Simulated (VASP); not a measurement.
# ZrC (I4/mmm) in VASP: a series of runs

The runs below take ZrC through single point, with PBE.

Program: VASP 6.6.1. These are calculated values, not measurements. Logs are shortened: lines on timing, memory, paths and dates and some standing lists are left out, and cuts for length are marked.

## Step 1: The cell of the first run

The structure is tetragonal, space group I4/mmm (No. 139). The conventional cell has a = 3.274 Å, b = 3.274 Å, c = 4.771 Å, α = 90.00°, β = 90.00°, γ = 90.00°. Within 3.1 Å of Zr (site symmetry 4/mmm) lie 6 C at 2.31 to 2.39 Å. C (site symmetry 4/mmm) has 6 Zr at 2.31 to 2.39 Å within 3.1 Å.

## Step 2: Single point, PBE (strain -0.015 along x and y, +0.015 along z)

Contents of INCAR:

```
ALGO     = Normal         # electronic algorithm
EDIFF    = 1E-6           # SCF threshold, eV
ENCUT    = 520            # plane-wave cutoff, eV
GGA      = PE             # functional
ISIF     = 2              # what is computed and relaxed
ISMEAR   = 0              # smearing method
LASPH    = T              # aspherical terms in the spheres
LCHARG   = F              # write CHGCAR
LREAL    = F              # projectors in reciprocal space
LWAVE    = F              # write WAVECAR
NBANDS   = 15             # bands
NELM     = 100            # most SCF steps
PREC     = Accurate       # precision mode
SIGMA    = 0.15           # smearing width, eV
```

Contents of KPOINTS:

```
k-points
0
Gamma
  18 18 18
```

Contents of POSCAR:

```
ZrC
1.0
    0.0000000000      2.3149568500      2.3854631500
    2.3149568500      0.0000000000      2.3854631500
    2.3149568500      2.3149568500      0.0000000000
Zr C
1 1
Direct
    0.5000000000      0.5000000000      0.5000000000
    0.0000000000      0.0000000000      0.0000000000
```

Potentials or basis: VASP PAW PBE potentials, release 64 (Zr_sv, C).

The run is started by

```
$ cat potpaw_PBE.64/Zr_sv/POTCAR potpaw_PBE.64/C/POTCAR > POTCAR
$ mpirun -np 1 vasp_std > vasp.out
```

OUTCAR:

```text
EDIFF = 1E-6
   ENCUT = 520
   GGA = PE
   ISIF = 2
   ISMEAR = 0
   LASPH = T
   LREAL = F
   NELM = 100
   PREC = Accurate

 ion  position               nearest neighbor table
   1  0.500  0.500  0.500-   2 2.31   2 2.31   2 2.31   2 2.31   2 2.39   2 2.39
   2  0.000  0.000  0.000-   1 2.31   1 2.31   1 2.31   1 2.31   1 2.39   1 2.39

  LATTYP: Found a body centered tetragonal cell.
 ALAT       =     3.2738433736
 C/A-ratio  =     1.4572860567

  Lattice vectors:

 A1 = (  -2.3149568500,   0.0000000000,   2.3854631500)
 A2 = (   2.3149568500,   0.0000000000,   2.3854631500)
 A3 = (   0.0000000000,   2.3149568500,  -2.3854631500)

Analysis of symmetry for initial positions (statically):
=====================================================================
 Subroutine PRICEL returns:
 Original cell was already a primitive cell.

 Routine SETGRP: Setting up the symmetry group for a
 body centered tetragonal supercell.

 Subroutine GETGRP returns: Found 16 space group operations
 (whereof 16 operations were pure point group operations)
 out of a pool of 16 trial point group operations.

The static configuration has the point symmetry D_4h.

Analysis of symmetry for dynamics (positions and initial velocities):
=====================================================================
 Subroutine PRICEL returns:
 Original cell was already a primitive cell.

 Routine SETGRP: Setting up the symmetry group for a
 body centered tetragonal supercell.

 Subroutine GETGRP returns: Found 16 space group operations
 (whereof 16 operations were pure point group operations)
 out of a pool of 16 trial point group operations.

The dynamic configuration has the point symmetry D_4h.

 Subroutine INISYM returns: Found 16 space group operations
 (whereof 16 operations are pure point group operations),
 and found     1 'primitive' translations

----------------------------------------------------------------------------------------

                                     Primitive cell

  volume of cell :      25.5675

  direct lattice vectors                    reciprocal lattice vectors
     0.000000000  2.314956850  2.385463150    -0.215986747  0.215986747  0.209602902
     2.314956850  0.000000000  2.385463150     0.215986747 -0.215986747  0.209602902
     2.314956850  2.314956850  0.000000000     0.215986747  0.215986747 -0.209602902

  length of vectors
     3.324072752  3.324072752  3.273843374     0.370450977  0.370450977  0.370450977

  position of ions in fractional coordinates (direct lattice)
     0.500000000  0.500000000  0.500000000
     0.000000000  0.000000000  0.000000000

  ion indices of the primitive-cell ions
   primitive index   ion index
                 1           1
                 2           2

----------------------------------------------------------------------------------------

 KPOINTS: k-points

Automatic generation of k-mesh.
 Grid dimensions read from file:
 generate k-points for:   18   18   18

 Generating k-lattice:

  Cartesian coordinates                     Fractional coordinates (reciprocal lattice)
    -0.011999264  0.011999264  0.011644606     0.055555556  0.000000000  0.000000000
     0.011999264 -0.011999264  0.011644606     0.000000000  0.055555556  0.000000000
     0.011999264  0.011999264 -0.011644606     0.000000000  0.000000000  0.055555556

  Length of vectors
     0.020580610  0.020580610  0.020580610

  Shift w.r.t. Gamma in fractional coordinates (k-lattice)
     0.000000000  0.000000000  0.000000000

 Subroutine IBZKPT returns following result:
 ===========================================

 Found    480 irreducible k-points:

 Following reciprocal coordinates:
            Coordinates               Weight
  0.000000  0.000000  0.000000      1.000000
  0.055556  0.000000  0.000000      8.000000
  0.111111  0.000000  0.000000      8.000000
  0.166667 -0.000000  0.000000      8.000000
  0.222222  0.000000  0.000000      8.000000
  0.277778  0.000000  0.000000      8.000000
[... 16 lines left out ...]
 -0.277778  0.055556  0.000000      8.000000
 -0.222222  0.055556  0.000000      8.000000
 [... further k-points ...]
   k-points           NKPTS =    480   k-points in BZ     NKDIM =    480   number of bands    NBANDS=     15
   number of dos      NEDOS =    301   number of ions     NIONS =      2
   total plane-waves  NPLWV =  18816
   dimension x,y,z NGX =    28 NGY =   28 NGZ =   24
   dimension x,y,z NGXF=    56 NGYF=   56 NGZF=   48
   ions per type =               1   1
   NGX,Y,Z   is equivalent  to a cutoff of  14.00, 14.00, 12.19 a.u.
   NGXF,Y,Z  is equivalent  to a cutoff of  28.01, 28.01, 24.37 a.u.
 SYSTEM =  unknown system
   PREC   = accura    normal or accurate (medium, high low for compatibility)
   ISTART =      0    job   : 0-new  1-cont  2-samecut
   ICHARG =      2    charge: 1-file 2-atom 10-const
   ISPIN  =      1    spin polarized calculation?
   LNONCOLLINEAR =      F non collinear calculations
   LSORBIT =      F    spin-orbit coupling
   LASPH  =      T    aspherical Exc in radial PAW
   ENCUT  =  520.0 eV  38.22 Ry    6.18 a.u.   6.18  6.18  6.09*2*pi/ulx,y,z
   NELM   =    100;   NELMIN=  2; NELMDL= -5     # of ELM steps
   EDIFF  = 0.1E-05   stopping-criterion for ELM
   LREAL  =      F    real-space projection
   EDIFFG = 0.1E-04   stopping-criterion for IOM
   NSW    =      0    number of steps for IOM
   IBRION =     -1    ionic relax: 0-MD 1-quasi-New 2-CG
   NFREE  =      0    steps in history (QN), initial steepest desc. (CG)
   ISIF   =      2    stress and relaxation
   ISYM   =      2    0-nonsym 1-usesym 2-fastsym
   POTIM  = 0.5000    time-step for ionic-motion
   TEBEG  =    0.0;   TEEND  =   0.0 temperature during run
   PSTRESS=    0.0 pullay stress
   NELECT =      16.0000    total number of electrons
   NUPDOWN=      -1.0000    fix difference up-down
   EMIN   =  10.00;   EMAX   =-10.00  energy-range for DOS
   EFERMI =   0.00;   METHOD = LEGACY
   ISMEAR =     0;   SIGMA  =   0.15  broadening in eV -4-tet -1-fermi 0-gaus
   EFERMI_NEDOS =   21; number of points for ismear=-14 and -15
   IALGO  =     38    algorithm
   IMIX   =      4    mixing-type and parameters
     AMIX     =   0.40;   BMIX     =  1.00
     AMIX_MAG =   1.60;   BMIX_MAG =  1.00
  volume/ion in A,a.u.               =      12.78        86.27
  Fermi-wavevector in a.u.,A,eV,Ry     =   1.400292  2.646168 26.678550  1.960818
  Thomas-Fermi vector in A             =   2.523267
   LORBIT       =      0    0 simple, 1 ext, 2 COOP (PROOUT), +10 PAW based schemes
   GGA     = PE    functional components
   LHFCALC =     F    Hartree Fock is set to
   AEXX    =    0.0000 exact exchange contribution
   IVDW    =     0    specifies the selected vdW correction
   LEPSILON=     F    determine dielectric tensor
   LRPA    =     F    only Hartree local field effects (RPA)
 non-spin polarized calculation
 Gauss-broadening in eV      SIGMA  =   0.15
  energy-cutoff  :      520.00
  volume of cell :       25.57
 maximum number of plane-waves:       704
 NGX is ok and might be reduce to    28

 number of electron      16.0000000 magnetization

 Free energy of the ion-electron system (eV)
  ---------------------------------------------------
  ext. energy  EPLUGINS =         0.00000000
  ---------------------------------------------------
  free energy    TOTEN  =       -19.43614357 eV

  energy without entropy =      -19.43269579  energy(sigma->0) =      -19.43441968

 E-fermi :   9.8055     XC(G=0): -12.2076

 val. band max:        9.8048495002   @ k =  -0.0556   0.0556   0.0000
 cond. band min:       9.8066128483   @ k =   0.1667   0.1667   0.0000
 fundamental gap:      0.0017633482
 Fermi energy:         9.8055291489

 k-point     1 :       0.0000    0.0000    0.0000
  band No.  band energies     occupation
      1     -38.2519      2.00000
      2     -15.9714      2.00000
      3     -15.9438      2.00000
      4     -15.9438      2.00000
      5      -1.5709      2.00000
      6      10.6252      0.00000
      7      10.6925      0.00000
      8      10.7822      0.00000
      9      10.7822      0.00000
     10      10.9961      0.00000
     11      10.9961      0.00000
     12      12.4228      0.00000
     13      12.8214      0.00000
     14      17.3418      0.00000
     15      20.2928      0.00000

 k-point     2 :       0.0556    0.0000    0.0000
  band No.  band energies     occupation
      1     -38.2486      2.00000
      2     -15.9887      2.00000
      3     -15.9593      2.00000
      4     -15.9457      2.00000
      5      -1.4983      2.00000
      6      10.0604      0.01628
      7      10.1848      0.00035
      8      10.3376      0.00000
      9      11.0122      0.00000
     10      11.1609      0.00000
     11      11.3994      0.00000
     12      12.8490      0.00000
     13      13.2485      0.00000
     14      17.4962      0.00000
     15      20.4919      0.00000

 k-point     3 :       0.1111    0.0000    0.0000
  band No.  band energies     occupation
      1     -38.2392      2.00000
      2     -16.0676      2.00000
      3     -15.9736      2.00000
      4     -15.9512      2.00000
      5      -1.2865      2.00000
      6       9.2267      2.00000
      7       9.4954      1.99654
      8       9.6358      1.89049
      9      11.2662      0.00000
     10      11.3925      0.00000
     11      11.7941      0.00000
     12      13.7343      0.00000
     13      14.1543      0.00000
     14      17.9096      0.00000
     15      21.0507      0.00000
[... 343 lines left out ...]
 k-point    23 :      -0.2778    0.0556    0.0000
  band No.  band energies     occupation
      1     -38.1793      2.00000
      2     -16.5552      2.00000
      3     -16.0605      2.00000
      4     -15.9725      2.00000
      5       0.2051      2.00000
      6       6.2785      2.00000
      7       7.4842      2.00000
      8       7.6529      2.00000
      9      12.6132      0.00000
     10      12.7745      0.00000
     11      13.5749      0.00000
     12      16.5041      0.00000
     13      18.4652      0.00000
     14      19.2611      0.00000
     15      23.5311      0.00000

 k-point    24 :      -0.2222    0.0556    0.0000
  band No.  band energies     occupation
      1     -38.1979      2.00000
      2     -16.4056      2.00000
      3     -16.0426      2.00000
      4     -15.9609      2.00000
      5      -0.2947      2.00000
      6       7.0801      2.00000
      7       7.9261      2.00000
      8       8.1234      2.00000
      9      12.0909      0.00000
     10      12.3878      0.00000
     11      12.9835      0.00000
     12      15.4777      0.00000
     13      17.3829      0.00000
     14      19.2761      0.00000
     15      23.0042      0.00000

 [... further k-points ...]
[... 5 lines left out ...]
  --------------------------------------------------------------------------------------
  -------------------------------------------------------------------------------------
  Total        1.4698460      1.4698460     -0.3362218      0.0000000     -0.0000000      0.0000000
  in kB       92.1072704     92.1072704    -21.0691979      0.0000000     -0.0000000      0.0000000
  external PRESSURE =      54.3817810 kB  Pullay stress =       0.0000000 kB

 VOLUME and BASIS-vectors are now :
 -----------------------------------------------------------------------------
  energy-cutoff  :      520.00
  volume of cell :       25.57
      direct lattice vectors                 reciprocal lattice vectors
     0.000000000  2.314956850  2.385463150    -0.215986747  0.215986747  0.209602902
     2.314956850  0.000000000  2.385463150     0.215986747 -0.215986747  0.209602902
     2.314956850  2.314956850  0.000000000     0.215986747  0.215986747 -0.209602902

 POSITION                                       TOTAL-FORCE (eV/Angst)
 -----------------------------------------------------------------------------------
      2.31496      2.31496      2.38546        -0.000000      0.000000      0.000000
      0.00000      0.00000      0.00000         0.000000     -0.000000      0.000000
 -----------------------------------------------------------------------------------
    total drift:                                0.000000      0.000000      0.000000

  FREE ENERGIE OF THE ION-ELECTRON SYSTEM (eV)
  ---------------------------------------------------
  free  energy   TOTEN  =       -19.4361435713 eV

  energy  without entropy=      -19.4326957873  energy(sigma->0) =      -19.43441968
```

Run time: 73 s. Hardware: 1 thread of Intel Xeon 6975P-C (Granite Rapids), shared host; peak memory 0.3 GiB.

Results:

```yaml
Free_energy: -19.4361 eV
Pressure: 5.4 GPa
Band_gap_on_the_k_mesh: zero (bands 8 and 9 overlap by 1.38 eV)
```

Caveat: the cell differs from its parent crystal (strain -0.015 along x and y, +0.015 along z); the stress differs along the axes, from -2 to 9 GPa.

[end of part 1 of 2]

The gap in the log of VASP goes by the Fermi energy; the results here count the filled bands.